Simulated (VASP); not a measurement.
# Cr (Fm-3m) in VASP: notebook

The runs below take Cr through single point, with PBEsol.

Program: VASP 6.6.1. These are calculated values, not measurements. Logs are shortened: lines on timing, memory, paths and dates and some standing lists are left out, and cuts for length are marked.

**1. The cell of the first run**

The structure is cubic, space group Fm-3m (No. 225). Conventional cell: a = 3.680 Å, b = 3.680 Å, c = 3.680 Å, α = 90.00°, β = 90.00°, γ = 90.00°. Within 3.4 Å of Cr (site symmetry m-3m) lie 12 Cr at 2.60 Å.

**2. Single point, PBEsol**

INCAR reads:

```
ALGO = Normal
EDIFF = 1E-6
ENCUT = 520
GGA = PS
ISIF = 2
ISMEAR = 0
LASPH = T
LCHARG = F
LREAL = F
LWAVE = F
NBANDS = 12
NELM = 100
PREC = Accurate
SIGMA = 0.15
```

KPOINTS reads:

```
k-points
0
Gamma
  22 22 22
```

POSCAR reads:

```
Cr
1.0
    0.0000000000      1.8400000000      1.8400000000
    1.8400000000      0.0000000000      1.8400000000
    1.8400000000      1.8400000000      0.0000000000
Cr
1
Direct
    0.0000000000      0.0000000000      0.0000000000
```

Potentials or basis: VASP PAW PBE potentials, release 64 (Cr_pv).

Launch:

```sh
$ cat potpaw_PBE.64/Cr_pv/POTCAR > POTCAR
$ mpirun -np 1 vasp_std > vasp.out
```

OUTCAR:

```text
EDIFF = 1E-6
   ENCUT = 520
   GGA = PS
   ISIF = 2
   ISMEAR = 0
   LASPH = T
   LREAL = F
   NELM = 100
   PREC = Accurate

 ion  position               nearest neighbor table
   1  0.000  0.000  0.000-

  LATTYP: Found a face centered cubic cell.
 ALAT       =     3.6800000000

  Lattice vectors:

 A1 = (   0.0000000000,   1.8400000000,   1.8400000000)
 A2 = (   1.8400000000,   0.0000000000,   1.8400000000)
 A3 = (   1.8400000000,   1.8400000000,   0.0000000000)

Analysis of symmetry for initial positions (statically):
=====================================================================
 Subroutine PRICEL returns:
 Original cell was already a primitive cell.

 Routine SETGRP: Setting up the symmetry group for a
 face centered cubic supercell.

 Subroutine GETGRP returns: Found 48 space group operations
 (whereof 48 operations were pure point group operations)
 out of a pool of 48 trial point group operations.

The static configuration has the point symmetry O_h .

Analysis of symmetry for dynamics (positions and initial velocities):
=====================================================================
 Subroutine PRICEL returns:
 Original cell was already a primitive cell.

 Routine SETGRP: Setting up the symmetry group for a
 face centered cubic supercell.

 Subroutine GETGRP returns: Found 48 space group operations
 (whereof 48 operations were pure point group operations)
 out of a pool of 48 trial point group operations.

The dynamic configuration has the point symmetry O_h .

 Subroutine INISYM returns: Found 48 space group operations
 (whereof 48 operations are pure point group operations),
 and found     1 'primitive' translations

----------------------------------------------------------------------------------------

                                     Primitive cell

  volume of cell :      12.4590

  direct lattice vectors                    reciprocal lattice vectors
     0.000000000  1.840000000  1.840000000    -0.271739130  0.271739130  0.271739130
     1.840000000  0.000000000  1.840000000     0.271739130 -0.271739130  0.271739130
     1.840000000  1.840000000  0.000000000     0.271739130  0.271739130 -0.271739130

  length of vectors
     2.602152955  2.602152955  2.602152955     0.470665980  0.470665980  0.470665980

  position of ions in fractional coordinates (direct lattice)
     0.000000000  0.000000000  0.000000000

  ion indices of the primitive-cell ions
   primitive index   ion index
                 1           1

----------------------------------------------------------------------------------------

 KPOINTS: k-points

Automatic generation of k-mesh.
 Grid dimensions read from file:
 generate k-points for:   22   22   22

 Generating k-lattice:

  Cartesian coordinates                     Fractional coordinates (reciprocal lattice)
    -0.012351779  0.012351779  0.012351779     0.045454545  0.000000000  0.000000000
     0.012351779 -0.012351779  0.012351779     0.000000000  0.045454545  0.000000000
     0.012351779  0.012351779 -0.012351779     0.000000000  0.000000000  0.045454545

  Length of vectors
     0.021393908  0.021393908  0.021393908

  Shift w.r.t. Gamma in fractional coordinates (k-lattice)
     0.000000000  0.000000000  0.000000000

 Subroutine IBZKPT returns following result:
 ===========================================

 Found    328 irreducible k-points:

 Following reciprocal coordinates:
            Coordinates               Weight
  0.000000  0.000000  0.000000      1.000000
  0.045455  0.000000  0.000000      8.000000
  0.090909  0.000000  0.000000      8.000000
  0.136364  0.000000  0.000000      8.000000
  0.181818  0.000000  0.000000      8.000000
  0.227273  0.000000  0.000000      8.000000
[... 16 lines left out ...]
  0.500000  0.045455  0.000000     24.000000
 -0.454545  0.045455  0.000000     24.000000
 [... further k-points ...]
   k-points           NKPTS =    328   k-points in BZ     NKDIM =    328   number of bands    NBANDS=     12
   number of dos      NEDOS =    301   number of ions     NIONS =      1
   total plane-waves  NPLWV =   8000
   dimension x,y,z NGX =    20 NGY =   20 NGZ =   20
   dimension x,y,z NGXF=    40 NGYF=   40 NGZF=   40
   ions per type =               1
   NGX,Y,Z   is equivalent  to a cutoff of  12.78, 12.78, 12.78 a.u.
   NGXF,Y,Z  is equivalent  to a cutoff of  25.56, 25.56, 25.56 a.u.
 SYSTEM =  unknown system
   PREC   = accura    normal or accurate (medium, high low for compatibility)
   ISTART =      0    job   : 0-new  1-cont  2-samecut
   ICHARG =      2    charge: 1-file 2-atom 10-const
   ISPIN  =      1    spin polarized calculation?
   LNONCOLLINEAR =      F non collinear calculations
   LSORBIT =      F    spin-orbit coupling
   LASPH  =      T    aspherical Exc in radial PAW
   ENCUT  =  520.0 eV  38.22 Ry    6.18 a.u.   4.84  4.84  4.84*2*pi/ulx,y,z
   NELM   =    100;   NELMIN=  2; NELMDL= -5     # of ELM steps
   EDIFF  = 0.1E-05   stopping-criterion for ELM
   LREAL  =      F    real-space projection
   EDIFFG = 0.1E-04   stopping-criterion for IOM
   NSW    =      0    number of steps for IOM
   IBRION =     -1    ionic relax: 0-MD 1-quasi-New 2-CG
   NFREE  =      0    steps in history (QN), initial steepest desc. (CG)
   ISIF   =      2    stress and relaxation
   ISYM   =      2    0-nonsym 1-usesym 2-fastsym
   POTIM  = 0.5000    time-step for ionic-motion
   TEBEG  =    0.0;   TEEND  =   0.0 temperature during run
   PSTRESS=    0.0 pullay stress
   NELECT =      12.0000    total number of electrons
   NUPDOWN=      -1.0000    fix difference up-down
   EMIN   =  10.00;   EMAX   =-10.00  energy-range for DOS
   EFERMI =   0.00;   METHOD = LEGACY
   ISMEAR =     0;   SIGMA  =   0.15  broadening in eV -4-tet -1-fermi 0-gaus
   EFERMI_NEDOS =   21; number of points for ismear=-14 and -15
   IALGO  =     38    algorithm
   IMIX   =      4    mixing-type and parameters
     AMIX     =   0.40;   BMIX     =  1.00
     AMIX_MAG =   1.60;   BMIX_MAG =  1.00
  volume/ion in A,a.u.               =      12.46        84.08
  Fermi-wavevector in a.u.,A,eV,Ry     =   1.616742  3.055200 35.563658  2.613855
  Thomas-Fermi vector in A             =   2.711279
   LORBIT       =      0    0 simple, 1 ext, 2 COOP (PROOUT), +10 PAW based schemes
   GGA     = PS    functional components
   LHFCALC =     F    Hartree Fock is set to
   AEXX    =    0.0000 exact exchange contribution
   IVDW    =     0    specifies the selected vdW correction
   LEPSILON=     F    determine dielectric tensor
   LRPA    =     F    only Hartree local field effects (RPA)
 non-spin polarized calculation
 Gauss-broadening in eV      SIGMA  =   0.15
  energy-cutoff  :      520.00
  volume of cell :       12.46
 maximum number of plane-waves:       344
   NGX =  9   NGY =  9   NGZ =  9

 number of electron      11.9999991 magnetization

 Free energy of the ion-electron system (eV)
  ---------------------------------------------------
  ext. energy  EPLUGINS =         0.00000000
  ---------------------------------------------------
  free energy    TOTEN  =        -9.77961752 eV

  energy without entropy =       -9.75706397  energy(sigma->0) =       -9.76834075

 E-fermi :   9.5418     XC(G=0): -13.3827

 val. band max:        9.5414993444   @ k =   0.3182   0.0909   0.0000
 cond. band min:       9.5435699278   @ k =   0.1364   0.1364   0.0000
 fundamental gap:      0.0020705835
 Fermi energy:         9.5418203075

 k-point     1 :       0.0000    0.0000    0.0000
  band No.  band energies     occupation
      1     -32.7594      2.00000
      2     -32.7594      2.00000
      3     -32.7594      2.00000
      4       2.1858      2.00000
      5       9.1549      1.99974
      6       9.1549      1.99974
      7       9.1549      1.99974
      8      10.7732      0.00000
      9      10.7732      0.00000
     10      16.9948      0.00000
     11      29.0487      0.00000
     12      34.3169      0.00000

 k-point     2 :       0.0455    0.0000    0.0000
  band No.  band energies     occupation
      1     -32.7747      2.00000
      2     -32.7614      2.00000
      3     -32.7614      2.00000
      4       2.2666      2.00000
      5       9.1170      1.99994
      6       9.1815      1.99932
      7       9.1815      1.99932
      8      10.7583      0.00000
      9      10.7583      0.00000
     10      16.9948      0.00000
     11      29.0700      0.00000
     12      33.5300      0.00000

 k-point     3 :       0.0909    0.0000    0.0000
  band No.  band energies     occupation
      1     -32.8192      2.00000
      2     -32.7670      2.00000
      3     -32.7670      2.00000
      4       2.5053      2.00000
      5       9.0110      2.00000
      6       9.2546      1.99324
      7       9.2546      1.99324
      8      10.7215      0.00000
      9      10.7215      0.00000
     10      16.9947      0.00000
     11      29.0530      0.00000
     12      32.0370      0.00000
[... 286 lines left out ...]
 k-point    23 :       0.5000    0.0455    0.0000
  band No.  band energies     occupation
      1     -33.4818      2.00000
      2     -32.8637      2.00000
      3     -32.8578      2.00000
      4       5.8720      2.00000
      5       8.9531      2.00000
      6       9.0761      1.99999
      7      10.0566      0.00000
      8      11.9194      0.00000
      9      12.1709      0.00000
     10      16.9891      0.00000
     11      18.3934      0.00000
     12      27.9785      0.00000

 k-point    24 :      -0.4545    0.0455    0.0000
  band No.  band energies     occupation
      1     -33.4771      2.00000
      2     -32.8657      2.00000
      3     -32.8545      2.00000
      4       5.8657      2.00000
      5       8.9671      2.00000
      6       9.0763      1.99999
      7      10.0000      0.00002
      8      11.8526      0.00000
      9      12.1854      0.00000
     10      16.9897      0.00000
     11      18.5117      0.00000
     12      27.9952      0.00000

 [... further k-points ...]

------------------------ aborting loop because EDIFF is reached ----------------------------------------

  FORCE on cell =-STRESS in cart. coord.  units (eV):
  Direction    XX          YY          ZZ          XY          YZ          ZX
  --------------------------------------------------------------------------------------
  -------------------------------------------------------------------------------------
  Total       -1.4460760     -1.4460760     -1.4460760     -0.0000000      0.0000000     -0.0000000
  in kB     -185.9594402   -185.9594402   -185.9594402     -0.0000000      0.0000000     -0.0000000
  external PRESSURE =    -185.9594402 kB  Pullay stress =       0.0000000 kB

 VOLUME and BASIS-vectors are now :
 -----------------------------------------------------------------------------
  energy-cutoff  :      520.00
  volume of cell :       12.46
      direct lattice vectors                 reciprocal lattice vectors
     0.000000000  1.840000000  1.840000000    -0.271739130  0.271739130  0.271739130
     1.840000000  0.000000000  1.840000000     0.271739130 -0.271739130  0.271739130
     1.840000000  1.840000000  0.000000000     0.271739130  0.271739130 -0.271739130

 POSITION                                       TOTAL-FORCE (eV/Angst)
 -----------------------------------------------------------------------------------
      0.00000      0.00000      0.00000         0.000000     -0.000000      0.000000
 -----------------------------------------------------------------------------------
    total drift:                                0.000000      0.000000      0.000000

  FREE ENERGIE OF THE ION-ELECTRON SYSTEM (eV)
  ---------------------------------------------------
  free  energy   TOTEN  =        -9.7796175237 eV

  energy  without entropy=       -9.7570639687  energy(sigma->0) =       -9.76834075
```

It took 23 s on 1 thread of Intel Xeon Platinum 8488C (Sapphire Rapids), shared host; peak memory 0.16 GiB.

Results:

```yaml
Free_energy: -9.7796 eV
Pressure: -18.6 GPa
Band_gap_on_the_k_mesh: zero (band 6 reaches 11.87 eV, above the bottom of band 7 at 9.15 eV)
```

Caveat: the PAW data sets were made with another functional, which shifts forces and pressure a little; the run has no spin polarisation.

**3. Single point, PBEsol**

INCAR reads:

```
PREC = Accurate ; ENCUT = 520
EDIFF = 1E-6 ; ISMEAR = 0
SIGMA = 0.15 ; LREAL = False
LASPH = True ; NELM = 60
ALGO = Normal ; ISIF = 2
LWAVE = False ; LCHARG = False
GGA = PS ; NBANDS = 12
```

KPOINTS reads:

```
regular mesh
0
Gamma
  24 24 24
```

POSCAR is that of step 2.

Potentials or basis: VASP PAW PBE potentials, release 64 (Cr_pv).

Launch:

```sh
$ cat potpaw_PBE.64/Cr_pv/POTCAR > POTCAR
$ mpirun -np 1 vasp_std > vasp.out
```

Wall time 28 s (1 thread of Intel Xeon Platinum 8488C (Sapphire Rapids), shared host); peak memory 0.17 GiB.

The run converged. Its results:

| Quantity | Value |
| --- | --- |
| Free energy | -9.7798 eV |
| Pressure | -18.6 GPa |
| Band gap on the k mesh | zero (band 6 reaches 11.87 eV, above the bottom of band 7 at 9.15 eV) |

Levels at points of the mesh, in eV from the Fermi level:
```csv
k point,band 4,band 5,band 6,band 7,band 8,band 9
"(0.00, 0.00, 0.00)",-7.35,-0.39,-0.39,-0.39,1.23,1.23
"(0.50, 0.00, 0.00)",-3.72,-0.51,-0.51,0.73,2.37,2.37
"(0.50, 0.50, 0.00)",-3.87,-3.05,2.33,2.68,2.68,3.48
```

Caveat: the PAW data sets were made with another functional, which shifts forces and pressure a little; the run has no spin polarisation.
